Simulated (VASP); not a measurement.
Here is a VASP 6.6.1 calculation.

Contents of INCAR:

```
PREC = Accurate ; ENCUT = 520
EDIFF = 1E-7 ; ISMEAR = 0
SIGMA = 0.05 ; LREAL = F
LASPH = T ; NELM = 80
ALGO = Normal ; ISIF = 2
LWAVE = F ; LCHARG = T
LDIPOL = T ; IDIPOL = 3
DIPOL = 0.5 0.5 0.500 ; GGA = PE
IVDW = 12 ; LELF = T
LVHAR = T ; LVACPOTAV = T
NBANDS = 26
```

The input KPOINTS:

```
regular mesh
0
Gamma
  12 12 1
```

The input POSCAR:

```
BN
1.0
    2.5051851807      0.0000000000      0.0000000000
    1.2500915888      2.1709960408      0.0000000000
    0.0000000000      0.0000000000     25.0184465684
B N
4 4
Direct
    0.4998931263      0.4998931263      0.2997788044
    0.9998931263      0.9998931263      0.4332596015
    0.4998931263      0.4998931263      0.5667403985
    0.9998931263      0.9998931263      0.7002211956
    0.8334068837      0.8334068837      0.2997788044
    0.3334068837      0.3334068837      0.4332596015
    0.8334068837      0.8334068837      0.5667403985
    0.3334068837      0.3334068837      0.7002211956
```

Potentials or basis: VASP PAW PBE potentials, release 64 (B, N).

The run is started by

```bash
$ cat potpaw_PBE.64/B/POTCAR potpaw_PBE.64/N/POTCAR > POTCAR
$ mpirun -np 1 vasp_std > vasp.out
```

(1) Predict the largest force.

(2) Predict the band gap on the k mesh.

(3) What does it give for the dispersion energy per atom?

Results:

(1) 0.023 eV/Å.

(2) 3.84 eV (least direct gap 4.23 eV).

(3) -0.123 eV.

The PBE+D3(BJ) single point behind this (8 atoms in its input) took 2.9 min of wall time on one MPI rank of Intel Xeon Platinum 8375C (Ice Lake). The host was shared with other jobs.
